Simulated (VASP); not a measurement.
**SiC: relaxation of cell and atoms with LDA**

The system is SiC.

```
CELL_PARAMETERS angstrom
0.00000 1.88335 1.88335
1.88335 0.00000 1.88335
1.88335 1.88335 0.00000
ATOMIC_POSITIONS crystal
C 0.00000 0.00000 0.00000
Si 0.50000 0.50000 0.50000
```

- Program: VASP 6.6.1
- Task: relaxation of cell and atoms
- Functional: LDA
- Potentials or basis: VASP PAW LDA potentials, release 64 (C, Si)
- Cutoff: 600 eV
- k mesh: 16 × 16 × 16
- Occupations: gaussian, width 0.02 eV
- Spin: no spin polarisation
- Target pressure: 75 GPa
- Dipole correction: no
- Further INCAR settings: ALGO = Normal; EDIFF = 1e-07; IBRION = 2; EDIFFG = -0.004; NSW = 70; ISIF = 3

```
Relaxed volume                                             : 6.69 Å³/atom
Relaxed cell                                               : a = 2.665 Å, b = 2.665 Å, c = 2.665 Å, α = 60.00°, β = 60.00°, γ = 60.00°
Space group after relaxing (to 0.1 Å)                      : Fm-3m (No. 225)
Energy change on relaxing (the run minimises the enthalpy) : -4.3 meV/atom
Ionic steps                                                : 3
Pressure after relaxing                                    : 75.0 GPa
Band gap on the k mesh                                     : 0.65 eV (least direct gap 5.85 eV)
```

The path:
```tsv
step	energy change (eV)	largest force (eV/Å)	pressure (GPa)	volume (Å³)
1	0.0000	0.0000	75.77	13.36
2	-0.0289	0.0000	73.17	13.42
3	-0.0086	0.0000	75.00	13.38
```

Final structure:
```
CELL_PARAMETERS angstrom
0.00000 1.88421 1.88421
1.88421 0.00000 1.88421
1.88421 1.88421 0.00000
ATOMIC_POSITIONS crystal
C 0.00000 0.00000 0.00000
Si 0.50000 0.50000 0.50000
```

Levels at points of the mesh, in eV from the valence-band top:
| k point | band 1 | band 2 | band 3 | band 4 | band 5 | band 6 | band 7 | band 8 |
| --- | --- | --- | --- | --- | --- | --- | --- | --- |
| (0.00, 0.00, 0.00) | -21.02 | 0.00 | 0.00 | 0.00 | 8.96 | 8.96 | 8.96 | 11.84 |
| (0.50, 0.00, 0.00) | -14.91 | -13.37 | -1.68 | -1.68 | 6.26 | 6.26 | 7.43 | 11.97 |
| (0.50, 0.50, 0.00) | -12.50 | -11.88 | -5.20 | -5.20 | 0.64 | 1.44 | 17.94 | 18.00 |

Wall time 20 s on 1 thread of Intel(R) Xeon(R) Platinum 8259CL CPU @ 2.50GHz (Skylake/Cascade Lake), with other jobs on the host, peak memory 0.13 GiB.

Caveat: the cell is relaxed towards a set pressure, so the run minimises the enthalpy, not the energy; semilocal functionals underestimate gaps, and a narrow one can read as zero. A k mesh can miss the band edges.
